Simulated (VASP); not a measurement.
Set up this calculation in VASP 6.6.1, as the native input.

```
Task                   : single point
Functional             : LDA
Potentials or basis    : VASP PAW LDA potentials, release 64 (C)
Cutoff                 : 600 eV
k mesh                 : 16 × 16 × 16
Occupations            : fermi-dirac, width 0.03 eV
Spin                   : no spin polarisation
Dipole correction      : no
Further INCAR settings : ALGO = Normal; EDIFF = 1e-06; NBANDS = 8
```

The structure of C lies in POSCAR:

```
C
1.0
   -1.1840853012      1.1840853012      1.1840853012
    1.1840853012     -1.1840853012      1.1840853012
    1.1840853012      1.1840853012     -1.1840853012
C
1
Direct
    0.0000000000      0.0000000000      0.0000000000
```

The input as run:

INCAR

```
PREC = Accurate
ENCUT = 600
EDIFF = 1E-6
ISMEAR = -1
SIGMA = 0.03
LREAL = False
LASPH = True
NELM = 120
ALGO = Normal
ISIF = 2
LWAVE = False
LCHARG = False
NBANDS = 8
GGA_COMPAT = False
```

KPOINTS

```
Automatic mesh
0
Gamma
  16 16 16
```

Potentials or basis: VASP PAW LDA potentials, release 64 (C).

Run with:

```sh
$ cat potpaw_LDA.64/C/POTCAR > POTCAR
$ mpirun -np 1 vasp_std > vasp.out
```

It gave:

- Pressure: -11.2 GPa
- Band gap on the k mesh: zero (bands 2 and 3 overlap by 13.95 eV)

Caveat: the cell stands under tension.

It took 3.3 s on 1 thread of Intel Xeon 8481C, with other jobs on the host, peak memory 0.11 GiB.
